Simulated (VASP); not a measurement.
Input of a VASP 6.6.1 run:

The input INCAR:

```
SYSTEM = ZnSe4
PREC = Accurate
ENCUT = 500
EDIFF = 1E-6
ISMEAR = 0
SIGMA = 0.2
LREAL = .False.
LASPH = .True.
NELM = 120
ALGO = Normal
ISIF = 2
LWAVE = .False.
LCHARG = .True.
GGA = PE
LELF = .True.
LVHAR = .True.
NBANDS = 26
GGA_COMPAT = .False.
```

Contents of KPOINTS:

```
Automatic mesh
0
Gamma
  4 4 3
  0 0 0
```

The input POSCAR:

```
ZnSe4
1.0
    2.6812982412     -3.5548807523      0.0000000000
    2.6812982412      3.5548807523      0.0000000000
    0.0000000000      0.0000000000      8.0629933867
Zn Se
1 4
Direct
    0.0000000000      0.0000000000      0.0000000000
    0.0000000000      0.0000000000      0.7169324656
    0.0000000000      0.0000000000      0.2830675344
    0.3147670042      0.6852329958      0.5000000000
    0.6852329958      0.3147670042      0.5000000000
```

Potentials or basis: VASP PAW PBE potentials, release 64 (Zn, Se).

Launch:

```sh
$ cat potpaw_PBE.64/Zn/POTCAR potpaw_PBE.64/Se/POTCAR > POTCAR
$ mpirun -np 1 vasp_std > vasp.out
```

**Question.** Predict the pressure.

**Answer.** 0.5 GPa.

**Question.** Predict the largest force.

**Answer.** 0.053 eV/Å.

Stress tensor (GPa, compression positive):
```
0.01 0.00 0.00
0.00 0.52 0.00
0.00 0.00 0.84
```

Timing: the PBE single point behind this (5 atoms in its input) took 47 s on one MPI rank of Intel Xeon 8481C. The host was shared with other jobs, which can slow a run.
